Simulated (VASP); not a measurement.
Runs of VASP 6.6.1 on Ir. Symmetry: P6_3/mmc, No. 194, hexagonal system. The conventional cell has a = 2.751 Å, b = 2.751 Å, c = 4.462 Å, α = 90.00°, β = 90.00°, γ = 120.00°. Ir (site symmetry -6m2) has 12 Ir at 2.74 to 2.75 Å within 3.6 Å. This isn't the form of Ir at room conditions, which is fcc.

| smearing | gap on the mesh (eV) | pressure (GPa) |
| --- | --- | --- |
| fermi-dirac 0.15 eV | none | (a) |
| fermi-dirac 0.05 eV | none | (b) |
| fermi-dirac 0.25 eV | none | -9.4 |
| fermi-dirac 0.025 eV | none | -11.7 |
| fermi-dirac 0.1 eV | none | -11.3 |

Alike in all rows: task single point; level PBEsol; potentials or basis VASP PAW PBE potentials, release 64 (Ir); no spin polarisation; cell as given; k mesh 11 × 11 × 6; cutoff (eV) 500.

Estimate the missing entries.

(a) -10.8; (b) -11.6.

Caveats: the cell stands under tension; the PAW data sets were made with another functional, which shifts forces and pressure a little; spin-orbit coupling is left out, which moves the levels of the heavy elements; so wide a smearing shifts energies and pressures (at least some runs).

A k mesh can miss the band edges, and the runs leave out spin-orbit coupling on Ir.

A gap of «none» marks levels without a gap at the run's occupations.

Cost: 5 timed runs behind this (PBEsol single point; inputs of 2 atoms) took 17 to 20 s of wall time each (median 18 s), on one MPI rank of Intel Xeon Platinum 8259CL (Skylake/Cascade Lake). Launch command: `mpirun -np 1 vasp_std > vasp.out`. The hosts were shared with other jobs, which can slow a run.
